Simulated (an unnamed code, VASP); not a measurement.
## Li2SnHgTe4: VASP beside the unnamed code

File POSCAR:

```
Li2SnHgTe4
1.0
   -3.1707570633      3.1707570633      6.3645194556
    3.1707570633     -3.1707570633      6.3645194556
    3.1707570633      3.1707570633     -6.3645194556
Li Hg Sn Te
2 1 1 4
Direct
    0.7500000000      0.2500000000      0.5000000000
    0.2500000000      0.7500000000      0.5000000000
    0.0000000000      0.0000000000      0.0000000000
    0.5000000000      0.5000000000      0.0000000000
    0.8742190577      0.8742190577      0.4873468184
    0.1257809423      0.6131277607      0.0000000000
    0.6131277607      0.1257809423      0.0000000000
    0.3868722393      0.3868722393      0.5126531816
```

File INCAR.step1:

```
SYSTEM = Li2SnHgTe4
ALGO = Normal
EDIFF = 1E-4
ENCUT = 520
GGA = PE
ISMEAR = 0
LASPH = .True.
LCHARG = .False.
LREAL = .False.
LWAVE = .True.
NBANDS = 38
NELM = 80
PREC = Accurate
SIGMA = 0.01
```

File INCAR.step2:

```
SYSTEM = Li2SnHgTe4
ALGO = Normal
EDIFF = 1E-7
ENCUT = 520
ISIF = 2
ISMEAR = 0
ISTART = 1
LASPH = .True.
LCHARG = .False.
LMIXTAU = .True.
LREAL = .False.
LWAVE = .False.
METAGGA = R2SCAN
NBANDS = 38
NELM = 80
PREC = Accurate
SIGMA = 0.01
```

Contents of KPOINTS:

```
k-points
0
Gamma
  6 6 6
  0 0 0
```

Input for the unnamed code:

```yaml
crystal:
  lattice:
    - [-3.1707570633, 3.1707570633, 6.3645194556]
    - [3.1707570633, -3.1707570633, 6.3645194556]
    - [3.1707570633, 3.1707570633, -6.3645194556]
  atoms:
    - { symbol: Li, position: [0.75, 0.25, 0.5] }
    - { symbol: Li, position: [0.25, 0.75, 0.5] }
    - { symbol: Hg, position: [0.0, 0.0, 0.0] }
    - { symbol: Sn, position: [0.5, 0.5, 0.0] }
    - { symbol: Te, position: [0.8742190577, 0.8742190577, 0.4873468184] }
    - { symbol: Te, position: [0.1257809423, 0.6131277607, 0.0] }
    - { symbol: Te, position: [0.6131277607, 0.1257809423, 0.0] }
    - { symbol: Te, position: [0.3868722393, 0.3868722393, 0.5126531816] }
kpoints:
  mp_grid: { grid: [6, 6, 6] }
hamiltonian:
  xc: r2scan
scf:
  occupations: { method: fixed }
  n_extra_bands: 6
output:
  forces: true
  stress: true
  eigenvalues: true
```

Alike in both runs: task single point; functional r2SCAN; k mesh 6 × 6 × 6; no spin polarisation.

|  | VASP | unnamed code |
| --- | --- | --- |
| version | VASP 6.6.1 | unnamed code |
| potentials or method | VASP PAW PBE potentials, release 64 (Li_sv, Hg, Sn_d, Te) | plane waves, PAW |
| plane-wave cutoff (eV) | 520 | 500 |
| occupations | gaussian, width 0.01 eV | fixed |
| valence electrons in the cell | 56 | 104 |

|  | VASP | unnamed code | unnamed code less VASP |
| --- | --- | --- | --- |
| gap on the k mesh at the Fermi level (eV) | 0.92 | 0.93 | +0.007 |
| rms of the force components (eV/Å) | 0.071 | 0.064 | -0.0063 |

VASP's potentials were made for PBE, not for r2SCAN. Atom by atom the forces differ by 0.008 eV/Å (rms over components). VASP's potentials hold 56 valence electrons a cell and the unnamed code's 104, so a difference there can come from the potentials and not from the codes.

Spin-orbit coupling is off throughout. Noted on VASP's run: the cutoff is under 1.25 times that of the potentials, so the pressure is a little rough.

Cost of the runs:

|  | VASP | unnamed code |
| --- | --- | --- |
| wall time | not given | 49 s |
| run on | 1 core | 2 threads |
| processor | Intel Xeon 6975P-C (Granite Rapids) | Arm Neoverse V2 |
| launch command | `mpirun -np 1 vasp_std > vasp.out` | `dft run input.yaml --threads 2 --pin off --max-ram 3686MiB --backend cpu --events-out ev --progress --plain --runs-dir out` |

Each run was timed once on a host shared with other jobs, which can slow it. A time includes anything else that the run computed. The unnamed code was a development build. These times show the scale of the cost.
